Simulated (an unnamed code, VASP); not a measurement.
## Two plane-wave programs on Pt

```
Pt
1.0
     0.00000    2.02554    2.02554
     2.02554    0.00000    2.02554
     2.02554    2.02554    0.00000
Pt
1
Direct
  0.00000 0.00000 0.00000
```

Alike in both runs: task single point; functional BLYP; k mesh 22 × 22 × 22; occupations fermi-dirac, width 0.05 eV; collinear spin.

```csv
,VASP,unnamed code
version,VASP 6.6.1,unnamed code
potentials or method,"VASP PAW PBE potentials, release 64 (Pt)","plane waves (420 eV) with PAW, scalar-relativistic"
plane-wave cutoff (eV),520,420
valence electrons in the cell,10,18
```

|  | VASP | unnamed code | unnamed code less VASP |
| --- | --- | --- | --- |
| pressure (GPa) | 1.0 | 0.1 | -0.95 |
| net moment per atom (μB) | 0.00 | 0.00 | -0.003 |

VASP's potentials were made for PBE, not for BLYP. VASP's potentials hold 10 valence electrons a cell and the unnamed code's 18, so a difference there can come from the potentials and not from the codes. The unnamed code's warnings: seeded moment not kept.

Neither program's run includes spin-orbit coupling.
